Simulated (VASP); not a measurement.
Write the native input for VASP 6.6.1 that does the following.

* Task: single point
* Functional: PBE
* Potentials or basis: VASP PAW PBE potentials, release 64 (Cd, O)
* Cutoff: 600 eV
* k mesh: 5 × 5 × 5
* Occupations: gaussian, width 0.2 eV
* Spin: no spin polarisation
* Dipole correction: no
* Further INCAR settings: ALGO = Normal; EDIFF = 1e-06; NBANDS = 29

The structure of Cd3O lies in POSCAR:

```
Cd3O
1.0
   -2.6746724222      2.6746724222      2.7015892459
    2.6746724222     -2.6746724222      2.7015892459
    2.6746724222      2.6746724222     -2.7015892459
Cd O
3 1
Direct
    0.7500000000      0.2500000000      0.5000000000
    0.2500000000      0.7500000000      0.5000000000
    0.5000000000      0.5000000000      0.0000000000
    0.0000000000      0.0000000000      0.0000000000
```

The cell was generated, and may not be a known phase.

These files were run (other wordings do the same):

INCAR

```
  ALGO = Normal
  EDIFF = 1E-6
  ENCUT = 600
  GGA = PE
  GGA_COMPAT = F
  ISIF = 2
  ISMEAR = 0
  LASPH = T
  LCHARG = F
  LREAL = F
  LWAVE = F
  NBANDS = 29
  NELM = 120
  PREC = Accurate
  SIGMA = 0.2
```

KPOINTS

```
k-points
0
Gamma
  5 5 5
```

Potentials or basis: VASP PAW PBE potentials, release 64 (Cd, O).

Command:

```sh
$ cat potpaw_PBE.64/Cd/POTCAR potpaw_PBE.64/O/POTCAR > POTCAR
$ mpirun -np 1 vasp_std > vasp.out
```

It gave:

```yaml
Pressure: 0.4 GPa
Band_gap_on_the_k_mesh: zero (bands 21 and 22 overlap by 2.63 eV)
```

Wall time 62 s on 1 thread of Intel Xeon 8481C, with other jobs on the host, peak memory 0.25 GiB.
